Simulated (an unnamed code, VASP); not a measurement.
Two plane-wave programs on Rh

```xyz
1
Lattice="0.0000 1.9016 1.9966 1.9016 0.0000 1.9966 1.9016 1.9016 0.0000" Properties=species:S:1:pos:R:3 pbc="T T T"
Rh    0.0000    0.0000    0.0000
```

Change from the starting cell: strain +0.000 along x and y, +0.050 along z, atoms carried along.

Alike in both runs: task single point; functional PBE; k mesh 22 × 22 × 22; occupations gaussian, width 0.15 eV; no spin polarisation.

|  | VASP | unnamed code |
| --- | --- | --- |
| version | VASP 6.6.1 | unnamed code |
| potentials or method | VASP PAW PBE potentials, release 64 (Rh_pv) | scalar-relativistic, plane waves, PAW |
| plane-wave cutoff (eV) | 520 | 420 |
| valence electrons in the cell | 15 | 17 |

VASP gave:

```
gap on the k mesh at the Fermi level (eV)                     : none
pressure (GPa)                                                : -6.1
traceless stress, the component that is largest in VASP (GPa) : -7.09
```

Which values does the unnamed code return?

gap on the k mesh at the Fermi level (eV): none; pressure (GPa): -6.2; traceless stress, the component that is largest in VASP (GPa): -7.11.

A gap of «none» marks a metal or a gap that the smearing closes. The functional is the same, so the differences come from potentials, cutoffs and numerics. VASP's potentials hold 15 valence electrons a cell and the unnamed code's 17, so a difference there can come from the potentials and not from the codes.

How long it took:

|  | VASP | unnamed code |
| --- | --- | --- |
| wall time | not given | 5.4 s |
| run on | 1 core | 1 thread |
| processor | Intel Xeon 6975P-C (Granite Rapids) | Intel Xeon Platinum 8488C (Sapphire Rapids) |
| launch command | `mpirun -np 1 vasp_std > vasp.out` | `dft run input.yaml --threads 1 --pin off --max-ram 2560MiB --backend cpu --events-out ev --progress --plain --runs-dir out` |

Each time is that of a single run on a host shared with other jobs, which can slow it. A run may also have computed things that aren't shown. The unnamed code was a development build. These times show the scale of the cost.
